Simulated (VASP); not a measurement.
# Si3Ge (R3m) in VASP: single point with r2SCAN

Aim: the single point of Si3Ge with r2SCAN.

All numbers are computed with VASP 6.6.1; they aren't measurements. Logs are shortened: lines on timing, memory, paths and dates and some standing lists are left out, and cuts for length are marked.

## (1) The cell of the first run

It takes space group R3m (No. 160, trigonal). The conventional cell has a = 3.885 Å, b = 3.885 Å, c = 19.023 Å, α = 90.00°, β = 90.00°, γ = 120.00°. Within 3.1 Å of Si (site symmetry 3m) lie 3 Si at 2.37 Å and 1 Ge at 2.40 Å. Within 3.1 Å of Si (site symmetry 3m) lie 1 Si at 2.35 Å and 3 Ge at 2.39 Å. Within 3.1 Å of Si (site symmetry 3m) lie 4 Si at 2.35 to 2.37 Å. Within 3.2 Å of Ge (site symmetry 3m) lie 4 Si at 2.39 to 2.40 Å.

## (2) Single point, r2SCAN

Contents of POSCAR:

```
Si3Ge
1.0
    1.9426527489      1.1215910875      6.3409676215
   -1.9426527489      1.1215910875      6.3409676215
    0.0000000000     -2.2431821750      6.3409676214
Si Ge
3 1
Direct
    1.0013363433      0.0013363433      0.0013363433
    0.4987055952      0.4987055952      0.4987055952
    0.3750071689      0.3750071689      0.3750071689
    0.8749508926      0.8749508926      0.8749508926
```

Contents of INCAR.step1:

```
SYSTEM = Si3Ge
PREC = Accurate ; ENCUT = 520
ISMEAR = 0 ; SIGMA = 0.01
LREAL = .False. ; LASPH = .True.
NELM = 60 ; NBANDS = 21
GGA = PE ; ALGO = Normal
EDIFF = 1E-4 ; LWAVE = .True.
LCHARG = .False.
```

Contents of INCAR.step2:

```
SYSTEM = Si3Ge
PREC = Accurate ; ENCUT = 520
EDIFF = 1E-6 ; ISMEAR = 0
SIGMA = 0.01 ; LREAL = .False.
LASPH = .True. ; NELM = 60
ALGO = Normal ; ISIF = 2
LWAVE = .False. ; LCHARG = .False.
METAGGA = R2SCAN ; LMIXTAU = .True.
NBANDS = 21 ; ISTART = 1
```

Contents of KPOINTS:

```
regular mesh
0
Gamma
  6 6 6
  0 0 0
```

Potentials or basis: VASP PAW PBE potentials, release 64 (Si, Ge_d).

Launch:

```bash
> cat potpaw_PBE.64/Si/POTCAR potpaw_PBE.64/Ge_d/POTCAR > POTCAR
> cp INCAR.step1 INCAR
> mpirun -np 1 vasp_std > vasp.out
> cp INCAR.step2 INCAR
> mpirun -np 1 vasp_std > vasp.out
```

OUTCAR:

```text
SYSTEM = Si3Ge
   PREC = Accurate
   ENCUT = 520
   EDIFF = 1E-6
   ISMEAR = 0
   LREAL = .False.
   LASPH = .True.
   NELM = 60
   ISIF = 2
   METAGGA = R2SCAN
   ISTART = 1

 ion  position               nearest neighbor table
   1  0.001  0.001  0.001-   3 2.37   3 2.37   3 2.37   4 2.40
   2  0.499  0.499  0.499-   3 2.35   4 2.39   4 2.39   4 2.39
   3  0.375  0.375  0.375-   2 2.35   1 2.37   1 2.37   1 2.37
   4  0.875  0.875  0.875-   2 2.39   2 2.39   2 2.39   1 2.40

  LATTYP: Found a trigonal (rhomboedric) cell.
 ALAT       =     6.7260491113
 COS(alpha) =     0.8331599615

  Lattice vectors:

 A1 = (   1.9426527489,   1.1215910875,   6.3409676215)
 A2 = (  -1.9426527489,   1.1215910875,   6.3409676215)
 A3 = (   0.0000000000,  -2.2431821750,   6.3409676214)

Analysis of symmetry for initial positions (statically):
=====================================================================
 Subroutine PRICEL returns:
 Original cell was already a primitive cell.

 Routine SETGRP: Setting up the symmetry group for a
 trigonal (rhombohedral) supercell.

 Subroutine GETGRP returns: Found  6 space group operations
 (whereof  6 operations were pure point group operations)
 out of a pool of 12 trial point group operations.

The static configuration has the point symmetry C_3v.

Analysis of symmetry for dynamics (positions and initial velocities):
=====================================================================
 Subroutine PRICEL returns:
 Original cell was already a primitive cell.

 Routine SETGRP: Setting up the symmetry group for a
 trigonal (rhombohedral) supercell.

 Subroutine GETGRP returns: Found  6 space group operations
 (whereof  6 operations were pure point group operations)
 out of a pool of 12 trial point group operations.

The dynamic configuration has the point symmetry C_3v.

 Subroutine INISYM returns: Found  6 space group operations
 (whereof  6 operations are pure point group operations),
 and found     1 'primitive' translations

----------------------------------------------------------------------------------------

                                     Primitive cell

  volume of cell :      82.8966

  direct lattice vectors                    reciprocal lattice vectors
     1.942652749  1.121591087  6.340967621     0.257380018  0.148598423  0.052568212
    -1.942652749  1.121591087  6.340967621    -0.257380018  0.148598423  0.052568212
     0.000000000 -2.243182175  6.340967621     0.000000000 -0.297196846  0.052568212

  length of vectors
     6.726049111  6.726049111  6.726049111     0.301810176  0.301810176  0.301810176

  position of ions in fractional coordinates (direct lattice)
     0.001336343  0.001336343  0.001336343
     0.498705595  0.498705595  0.498705595
     0.375007169  0.375007169  0.375007169
     0.874950893  0.874950893  0.874950893

  ion indices of the primitive-cell ions
   primitive index   ion index
                 1           1
                 2           2
                 3           3
                 4           4

----------------------------------------------------------------------------------------

 KPOINTS: regular mesh

Automatic generation of k-mesh.
 Grid dimensions read from file:
 generate k-points for:    6    6    6

 Generating k-lattice:

  Cartesian coordinates                     Fractional coordinates (reciprocal lattice)
     0.042896670  0.024766404  0.008761369     0.166666667  0.000000000 -0.000000000
    -0.042896670  0.024766404  0.008761369     0.000000000  0.166666667 -0.000000000
     0.000000000 -0.049532808  0.008761369     0.000000000  0.000000000  0.166666667

  Length of vectors
     0.050301696  0.050301696  0.050301696

  Shift w.r.t. Gamma in fractional coordinates (k-lattice)
     0.000000000  0.000000000  0.000000000

 Subroutine IBZKPT returns following result:
 ===========================================

 Found     32 irreducible k-points:

 Following reciprocal coordinates:
            Coordinates               Weight
  0.000000  0.000000  0.000000      1.000000
  0.166667 -0.000000 -0.000000      6.000000
  0.333333  0.000000 -0.000000      6.000000
  0.500000  0.000000  0.000000      3.000000
  0.166667  0.166667 -0.000000      6.000000
  0.333333  0.166667  0.000000     12.000000
[... 16 lines left out ...]
  0.500000  0.500000  0.166667      6.000000
 -0.333333  0.500000  0.166667     12.000000
 [... further k-points ...]
   k-points           NKPTS =     32   k-points in BZ     NKDIM =     32   number of bands    NBANDS=     21
   number of dos      NEDOS =    301   number of ions     NIONS =      4
   total plane-waves  NPLWV = 125000
   dimension x,y,z NGX =    50 NGY =   50 NGZ =   50
   dimension x,y,z NGXF=   100 NGYF=  100 NGZF=  100
   ions per type =               3   1
   NGX,Y,Z   is equivalent  to a cutoff of  12.36, 12.36, 12.36 a.u.
   NGXF,Y,Z  is equivalent  to a cutoff of  24.72, 24.72, 24.72 a.u.
 SYSTEM =  Si3Ge
   PREC   = accura    normal or accurate (medium, high low for compatibility)
   ISTART =      1    job   : 0-new  1-cont  2-samecut
   ICHARG =      0    charge: 1-file 2-atom 10-const
   ISPIN  =      1    spin polarized calculation?
   LNONCOLLINEAR =      F non collinear calculations
   LSORBIT =      F    spin-orbit coupling
   LASPH  =      T    aspherical Exc in radial PAW
   ENCUT  =  520.0 eV  38.22 Ry    6.18 a.u.  12.51 12.51 12.51*2*pi/ulx,y,z
   NELM   =     60;   NELMIN=  2; NELMDL=  0     # of ELM steps
   EDIFF  = 0.1E-05   stopping-criterion for ELM
   LREAL  =      F    real-space projection
   EDIFFG = 0.1E-04   stopping-criterion for IOM
   NSW    =      0    number of steps for IOM
   IBRION =     -1    ionic relax: 0-MD 1-quasi-New 2-CG
   NFREE  =      0    steps in history (QN), initial steepest desc. (CG)
   ISIF   =      2    stress and relaxation
   ISYM   =      2    0-nonsym 1-usesym 2-fastsym
   POTIM  = 0.5000    time-step for ionic-motion
   TEBEG  =    0.0;   TEEND  =   0.0 temperature during run
   PSTRESS=    0.0 pullay stress
   NELECT =      26.0000    total number of electrons
   NUPDOWN=      -1.0000    fix difference up-down
   EMIN   =  10.00;   EMAX   =-10.00  energy-range for DOS
   EFERMI =   0.00;   METHOD = LEGACY
   ISMEAR =     0;   SIGMA  =   0.01  broadening in eV -4-tet -1-fermi 0-gaus
   EFERMI_NEDOS =   21; number of points for ismear=-14 and -15
   IALGO  =     38    algorithm
   IMIX   =      4    mixing-type and parameters
     AMIX     =   0.40;   BMIX     =  1.00
     AMIX_MAG =   1.60;   BMIX_MAG =  1.00
  volume/ion in A,a.u.               =      20.72       139.85
  Fermi-wavevector in a.u.,A,eV,Ry     =   1.112296  2.101935 16.833166  1.237203
  Thomas-Fermi vector in A             =   2.248869
   LORBIT       =      0    0 simple, 1 ext, 2 COOP (PROOUT), +10 PAW based schemes
   METAGGA = R2SCAN    functional components
   LHFCALC =     F    Hartree Fock is set to
   AEXX    =    0.0000 exact exchange contribution
   IVDW    =     0    specifies the selected vdW correction
   LEPSILON=     F    determine dielectric tensor
   LRPA    =     F    only Hartree local field effects (RPA)
 non-spin polarized calculation
 Gauss-broadening in eV      SIGMA  =   0.01
  energy-cutoff  :      520.00
  volume of cell :       82.90
 maximum number of plane-waves:      2250
   NGX = 25   NGY = 25   NGZ = 25

 number of electron      26.0000007 magnetization

 Free energy of the ion-electron system (eV)
  ---------------------------------------------------
  ext. energy  EPLUGINS =         0.00000000
  ---------------------------------------------------
  free energy    TOTEN  =       -40.13576385 eV

  energy without entropy =      -40.13576385  energy(sigma->0) =      -40.13576385

 E-fermi :   5.5248     XC(G=0): -10.1107

 val. band max:        5.4828293522   @ k =   0.0000   0.0000   0.0000
 cond. band min:       6.2835673729   @ k =   0.5000   0.5000   0.0000
 fundamental gap:      0.8007380207
 Fermi energy:         5.5247579354

 k-point     1 :       0.0000    0.0000    0.0000
  band No.  band energies     occupation
      1     -19.3940      2.00000
      2     -19.3888      2.00000
      3     -19.3888      2.00000
      4     -19.3573      2.00000
      5     -19.3573      2.00000
      6      -7.2754      2.00000
[... 13 lines left out ...]
     20       9.1697      0.00000
     21      13.5639      0.00000

 k-point     2 :       0.1667   -0.0000   -0.0000
  band No.  band energies     occupation
      1     -19.3932      2.00000
      2     -19.3889      2.00000
      3     -19.3869      2.00000
      4     -19.3580      2.00000
      5     -19.3565      2.00000
      6      -6.9338      2.00000
[... 13 lines left out ...]
     20      10.4199      0.00000
     21      12.6671      0.00000

 k-point     3 :       0.3333    0.0000   -0.0000
  band No.  band energies     occupation
      1     -19.3940      2.00000
      2     -19.3867      2.00000
      3     -19.3837      2.00000
      4     -19.3593      2.00000
      5     -19.3547      2.00000
      6      -5.9443      2.00000
[... 13 lines left out ...]
     20      12.3608      0.00000
     21      12.8296      0.00000

 k-point     4 :       0.5000    0.0000    0.0000
  band No.  band energies     occupation
      1     -19.3949      2.00000
      2     -19.3852      2.00000
      3     -19.3823      2.00000
      4     -19.3598      2.00000
      5     -19.3535      2.00000
      6      -4.6842      2.00000
[... 13 lines left out ...]
     20      11.6050      0.00000
     21      12.1587      0.00000

 k-point     5 :       0.1667    0.1667   -0.0000
  band No.  band energies     occupation
      1     -19.3932      2.00000
      2     -19.3889      2.00000
      3     -19.3869      2.00000
      4     -19.3580      2.00000
      5     -19.3565      2.00000
      6      -6.9052      2.00000
[... 13 lines left out ...]
     20      10.9299      0.00000
     21      12.2946      0.00000
[... 382 lines left out ...]
     20      12.1302      0.00000
     21      13.6142      0.00000

 k-point    22 :      -0.1667    0.3333    0.1667
  band No.  band energies     occupation
      1     -19.3926      2.00000
      2     -19.3864      2.00000
      3     -19.3831      2.00000
      4     -19.3590      2.00000
      5     -19.3546      2.00000
      6      -5.1328      2.00000
[... 13 lines left out ...]
     20      12.6733      0.00000
     21      13.1993      0.00000

 k-point    23 :       0.5000    0.5000    0.1667
  band No.  band energies     occupation
      1     -19.3940      2.00000
      2     -19.3867      2.00000
      3     -19.3837      2.00000
      4     -19.3593      2.00000
      5     -19.3546      2.00000
      6      -5.5980      2.00000
[... 13 lines left out ...]
     20      13.2532      0.00000
     21      13.6883      0.00000

 k-point    24 :      -0.3333    0.5000    0.1667
  band No.  band energies     occupation
      1     -19.3926      2.00000
      2     -19.3864      2.00000
      3     -19.3830      2.00000
      4     -19.3590      2.00000
      5     -19.3546      2.00000
      6      -4.7858      2.00000
[... 13 lines left out ...]
     20      13.3767      0.00000
     21      13.5138      0.00000

 [... further k-points ...]
[... 5 lines left out ...]
  --------------------------------------------------------------------------------------
  -------------------------------------------------------------------------------------
  Total       -0.0327095     -0.0327095     -0.1286109      0.0000000     -0.0000000      0.0000000
  in kB       -0.6321896     -0.6321896     -2.4857178      0.0000000     -0.0000000      0.0000000
  external PRESSURE =      -1.2500323 kB  Pullay stress =       0.0000000 kB

 VOLUME and BASIS-vectors are now :
 -----------------------------------------------------------------------------
  energy-cutoff  :      520.00
  volume of cell :       82.90
      direct lattice vectors                 reciprocal lattice vectors
     1.942652749  1.121591087  6.340967621     0.257380018  0.148598423  0.052568212
    -1.942652749  1.121591087  6.340967621    -0.257380018  0.148598423  0.052568212
     0.000000000 -2.243182175  6.340967621     0.000000000 -0.297196846  0.052568212

 POSITION                                       TOTAL-FORCE (eV/Angst)
 -----------------------------------------------------------------------------------
      0.00000      0.00000      0.02542         0.000000      0.000000      0.021503
      0.00000      0.00000      9.48683         0.000000     -0.000000     -0.015223
      0.00000      0.00000      7.13372         0.000000      0.000000     -0.004474
      0.00000      0.00000     16.64411         0.000000      0.000000     -0.001807
 -----------------------------------------------------------------------------------
    total drift:                               -0.000000      0.000000      0.001282

  FREE ENERGIE OF THE ION-ELECTRON SYSTEM (eV)
  ---------------------------------------------------
  free  energy   TOTEN  =       -40.1357638479 eV

  energy  without entropy=      -40.1357638479  energy(sigma->0) =      -40.13576385
```

It took 15 min on 1 thread of Intel Xeon 8259CL, shared host; peak memory 0.4 GiB.

What came out:

```
Free energy            : -40.1358 eV
Pressure               : -0.1 GPa
Largest force          : 0.022 eV/Å
Band gap on the k mesh : 0.80 eV (least direct gap 1.45 eV)
```

Forces in eV/Å, atoms in the order of the input:
```
Si   0.000  0.000  0.022
Si   0.000  0.000 -0.015
Si   0.000  0.000 -0.004
Ge   0.000  0.000 -0.002
```

Caveat: the PAW data sets were made with another functional, which shifts forces and pressure a little. A k mesh can miss the band edges.
